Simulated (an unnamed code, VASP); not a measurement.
SiO2 in VASP and in the unnamed code

Contents of INCAR:

```
SYSTEM = SiO2
  PREC = Accurate
  ENCUT = 520
  EDIFF = 1E-6
  ISMEAR = 0
  SIGMA = 0.05
  LREAL = .FALSE.
  LASPH = .TRUE.
  NELM = 80
  ALGO = Normal
  ISIF = 2
  LWAVE = .FALSE.
  LCHARG = .TRUE.
  GGA = CA
  LELF = .TRUE.
  LVHAR = .TRUE.
  NBANDS = 25
```

Contents of KPOINTS:

```
Automatic mesh
0
G
  6 6 10
  0 0 0
```

Contents of POSCAR:

```
SiO2
1.0
    4.0409259492      0.0000000000      0.0000000000
    0.0000000000      4.0409259492      0.0000000000
    0.0000000000      0.0000000000      2.9939220357
Si O
2 4
Direct
    0.5000000000      0.5000000000      0.5000000000
    0.0000000000      0.0000000000      0.0000000000
    0.6944252994      0.6944252994      0.0000000000
    0.1944252994      0.8055747006      0.5000000000
    0.3055747006      0.3055747006      0.0000000000
    0.8055747006      0.1944252994      0.5000000000
```

Input for the unnamed code:

```yaml
crystal:
  lattice:
    - [4.0409259492, 0.0, 0.0]
    - [0.0, 4.0409259492, 0.0]
    - [0.0, 0.0, 2.9939220357]
  atoms:
    - { symbol: Si, position: [0.5, 0.5, 0.5] }
    - { symbol: Si, position: [0.0, 0.0, 0.0] }
    - { symbol: O, position: [0.6944252994, 0.6944252994, 0.0] }
    - { symbol: O, position: [0.1944252994, 0.8055747006, 0.5] }
    - { symbol: O, position: [0.3055747006, 0.3055747006, 0.0] }
    - { symbol: O, position: [0.8055747006, 0.1944252994, 0.5] }
basis:
  ecutwfc: 520.0
kpoints:
  mp_grid: { grid: [6, 6, 10] }
hamiltonian:
  xc: lda
  pseudopotentials: { kind: paw, paw: { folder: soft_1 } }
scf:
  occupations: { method: gaussian, width: 0.05 }
output:
  forces: true
  stress: true
  eigenvalues: true
```

Alike in both runs: task single point; functional LDA; k mesh 6 × 6 × 10; occupations gaussian, width 0.05 eV; no spin polarisation.

```csv
,VASP,unnamed code
version,VASP 6.6.1,unnamed code
potentials or method,"VASP PAW LDA potentials, release 64 (Si, O), cutoff 520 eV","scalar-relativistic, plane waves, PAW"
valence electrons in the cell,32,32
```

VASP gave:

```
gap on the k mesh at the Fermi level (eV)                     : 4.19
least direct gap on the mesh (eV)                             : 4.19
pressure (GPa)                                                : -18.7
traceless stress, the component that is largest in VASP (GPa) : -35.44
rms of the force components (eV/Å)                            : 0.287
```

Q: What did the unnamed code give for the same quantities?

A: gap on the k mesh at the Fermi level (eV): 4.19; least direct gap on the mesh (eV): 4.19; pressure (GPa): -19.6; traceless stress, the component that is largest in VASP (GPa): -35.38; rms of the force components (eV/Å): 0.299.

LDA's correlation is that of Perdew and Zunger in VASP and of Perdew and Wang (1992) in the unnamed code. Atom by atom the forces differ by 0.012 eV/Å (rms over components).

Run times:

|  | VASP | unnamed code |
| --- | --- | --- |
| wall time | not given | 5 s |
| run on | 1 core | 2 threads |
| processor | AMD EPYC 7R13 (Zen 3) | Arm Neoverse N1 |
| launch command | `mpirun -np 1 vasp_std > vasp.out` | `dft run input.yaml --threads 2 --pin off --max-ram 4096MiB --backend cpu --events-out ev --progress --plain --runs-dir out` |

Each run was timed once on a shared host, so it is rough. A run may also have computed things that aren't shown. The unnamed code was a development build.
